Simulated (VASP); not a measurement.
Runs of VASP 6.6.1 on SiC3. It takes space group R3m (No. 160, trigonal). The conventional cell has a = 2.831 Å, b = 2.831 Å, c = 14.010 Å, α = 90.00°, β = 90.00°, γ = 120.00°. Within 2.3 Å of C (site symmetry 3m) lie 3 C at 1.72 Å and 1 Si at 1.89 Å. C (site symmetry 3m) has 1 C at 1.54 Å and 3 Si at 1.79 Å within 2.0 Å. C (site symmetry 3m) has 4 C at 1.54 to 1.72 Å within 2.0 Å. Within 2.4 Å of Si (site symmetry 3m) lie 4 C at 1.79 to 1.89 Å. 

| level | k mesh | cutoff (eV) | gap on the mesh (eV) | pressure (GPa) | largest force (eV/Å) |
| --- | --- | --- | --- | --- | --- |
| r2SCAN | 4 × 4 × 4 | 660 | (b) | -0.1 | 0.13 |
| PBE | 6 × 6 × 6 | 600 | 1.58 | (a) | 0.30 |
| PBE | 8 × 8 × 8 | 600 | 1.59 | 3.1 | 0.31 |
| r2SCAN | 6 × 6 × 6 | 660 | (c) | -0.3 | 0.08 |

Alike in all rows: task single point; potentials or basis VASP PAW PBE potentials, release 64 (C, Si); no spin polarisation; cell as given; smearing gaussian 0.01 eV.

Q: Estimate the missing entries.

A: (a) 3.2; (b) 1.89; (c) 1.90.

Caveats: some runs use coarse meshes; the PAW data sets were made with another functional, which shifts forces and pressure a little (at least some runs); the cell stands under pressure (at least some runs).

A k mesh can miss the band edges.

Wall-clock times with 4 atoms in the input: PBE single point (2 runs), 82 s to 2.3 min each; r2SCAN single point (2 runs), 2.5 to 5.1 min each. They ran on one MPI rank of AMD EPYC 7R13. Launch command: `mpirun -np 1 vasp_std > vasp.out`. The times give a sense of scale, and aren't a controlled comparison. The hosts were shared with other jobs, which can slow a run.
